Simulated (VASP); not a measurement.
# Sn: electric field gradients with PBE

Crystal: Sn.

```
Sn
1.0
     3.08740    0.00000    0.00000
     0.00000    3.08740    0.00000
     0.00000    0.00000    3.08740
Sn
1
Direct
  0.00000 0.00000 0.00000
```

This isn't the form of Sn at room conditions, which is tetragonal (white tin).

| Quantity | Value |
| --- | --- |
| Program | VASP 6.6.1 |
| Task | electric field gradients |
| Functional | PBE |
| Potentials or basis | VASP PAW PBE potentials, release 64 (Sn_d) |
| Cutoff | 400 eV |
| k mesh | 14 × 14 × 14 |
| Occupations | fermi-dirac, width 0.03 eV |
| Spin | no spin polarisation |
| Dipole correction | no |
| Further INCAR settings | ALGO = Normal; EDIFF = 1e-08; NBANDS = 13 |

```json
{"Pressure": "-0.1 GPa", "Band gap on the k mesh": "zero (bands 7 and 8 overlap by 7.36 eV)", "Largest electric field gradient by atom": "under 0.05 V/Å² on every atom"}
```

Levels at points of the mesh, in eV from the Fermi level:
```csv
k point,band 3,band 4,band 5,band 6,band 7,band 8,band 9,band 10,band 11,band 12
"(0.00, 0.00, 0.00)",-21.14,-21.14,-21.14,-10.53,5.33,5.33,5.33,8.65,8.65,9.91
"(0.50, 0.00, 0.00)",-21.23,-21.21,-21.13,-7.59,-4.39,7.82,7.82,11.44,11.62,12.02
"(0.50, 0.50, 0.00)",-21.22,-21.22,-21.02,-4.46,-2.02,-2.02,2.97,10.50,14.16,14.16
"(0.50, 0.50, 0.50)",-21.34,-21.01,-21.01,-0.86,0.25,0.25,0.25,5.92,5.92,5.92
```

It took 21 s on 1 thread of Intel(R) Xeon(R) Processor (Emerald Rapids) (shared host), peak memory 0.14 GiB.

Caveat: spin-orbit coupling is left out, which moves the levels of the heavy elements.
